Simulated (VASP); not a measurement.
Set up this calculation in VASP 6.6.1, as the native input.

```yaml
Task: single point
Functional: PBE
Potentials_or_basis: VASP PAW PBE potentials, release 64 (K_sv, Cl, Pb_d, Se)
Cutoff: 400 eV
k_mesh: 6 × 6 × 2
Occupations: gaussian, width 0.05 eV
Spin: no spin polarisation
Dipole_correction: no
Further_INCAR_settings: ALGO = Normal; EDIFF = 1e-06; NBANDS = 46
```

The structure of KPbSeCl lies in POSCAR:

```
KPbSeCl
1.0
    4.4546893863      0.0000000000      0.0000000000
    0.0000000000      4.4546893863      0.0000000000
    0.0000000000      0.0000000000     12.6103743010
K Cl Pb Se
2 2 2 2
Direct
    0.0000000000      0.0000000000      0.0000000000
    0.5000000000      0.5000000000      0.2540489001
    0.5000000000      0.5000000000      0.0000000000
    0.0000000000      0.0000000000      0.2540489001
    0.0000000000      0.0000000000      0.5080978002
    0.5000000000      0.5000000000      0.7540489001
    0.5000000000      0.5000000000      0.5080978002
    0.0000000000      0.0000000000      0.7540489001
```

The input as run:

INCAR

```
SYSTEM = KPbSeCl
PREC = Accurate
ENCUT = 400
EDIFF = 1E-6
ISMEAR = 0
SIGMA = 0.05
LREAL = .FALSE.
LASPH = .TRUE.
NELM = 120
ALGO = Normal
ISIF = 2
LWAVE = .FALSE.
LCHARG = .TRUE.
GGA = PE
LELF = .TRUE.
LVHAR = .TRUE.
NBANDS = 46
GGA_COMPAT = .FALSE.
```

KPOINTS

```
Automatic mesh
0
G
  6 6 2
  0 0 0
```

Potentials or basis: VASP PAW PBE potentials, release 64 (K_sv, Cl, Pb_d, Se).

The run is started by

```bash
$ cat potpaw_PBE.64/K_sv/POTCAR potpaw_PBE.64/Cl/POTCAR potpaw_PBE.64/Pb_d/POTCAR potpaw_PBE.64/Se/POTCAR > POTCAR
$ mpirun -np 1 vasp_std > vasp.out
```

It gave:

| Property | Result |
| --- | --- |
| Pressure | -0.3 GPa |
| Largest force | 0.536 eV/Å |
| Band gap on the k mesh | 1.39 eV |

Caveat: spin-orbit coupling is left out, which moves the levels of the heavy elements.

Wall time 2.8 min on 1 thread of Intel Xeon 8481C, on a shared host, peak memory 0.35 GiB.
